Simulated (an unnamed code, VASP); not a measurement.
ZrB2 in VASP and in the unnamed code

```
CELL_PARAMETERS angstrom
6.48430 0.00000 0.00000
0.00000 6.48430 0.00000
0.00000 0.00000 2.44944
ATOMIC_POSITIONS crystal
Zr 0.50000 0.50000 0.00000
Zr 0.00000 0.00000 0.50000
B 0.25000 0.75000 0.75000
B 0.75000 0.25000 0.75000
B 0.75000 0.75000 0.25000
B 0.25000 0.25000 0.25000
```

Alike in both runs: functional PBE; k mesh 4 × 4 × 4; occupations gaussian, width 0.1 eV; no spin polarisation.

The unnamed code relaxed the structure, and its values are those at the end. VASP's run is a single point on that final structure, the one shown.

|  | VASP | unnamed code |
| --- | --- | --- |
| version | VASP 6.6.1 | unnamed code |
| potentials or method | VASP PAW PBE potentials, release 64 (Zr_sv, B) | scalar-relativistic, plane waves, PAW |
| plane-wave cutoff (eV) | 520 | 420 |
| valence electrons in the cell | 36 | 36 |

```csv
,VASP,unnamed code,unnamed code less VASP
gap on the k mesh at the Fermi level (eV),none,none,-
pressure (GPa),0.1,0.0,-0.11
```

A gap of «none» marks a metal or a gap that the smearing closes. With one functional, cell and mesh, what is left measures potentials, basis and numerics.

The k mesh is coarse, so the values compare programs but aren't converged.

Time and hardware:

|  | VASP | unnamed code |
| --- | --- | --- |
| wall time | not given | 16 s |
| run on | 1 core | 1 thread |
| processor | Intel Xeon Platinum 8259CL (Skylake/Cascade Lake) | AMD EPYC 9R45 (Zen 5) |
| launch command | `mpirun -np 1 vasp_std > vasp.out` | `dft run input.yaml --threads 1 --pin off --max-ram 2560MiB --backend cpu --events-out ev --progress --plain --runs-dir out` |

Each run was timed once on a shared host, so it is rough. The unnamed code's time covers its whole relaxation, of 22 steps. The unnamed code was a development build.
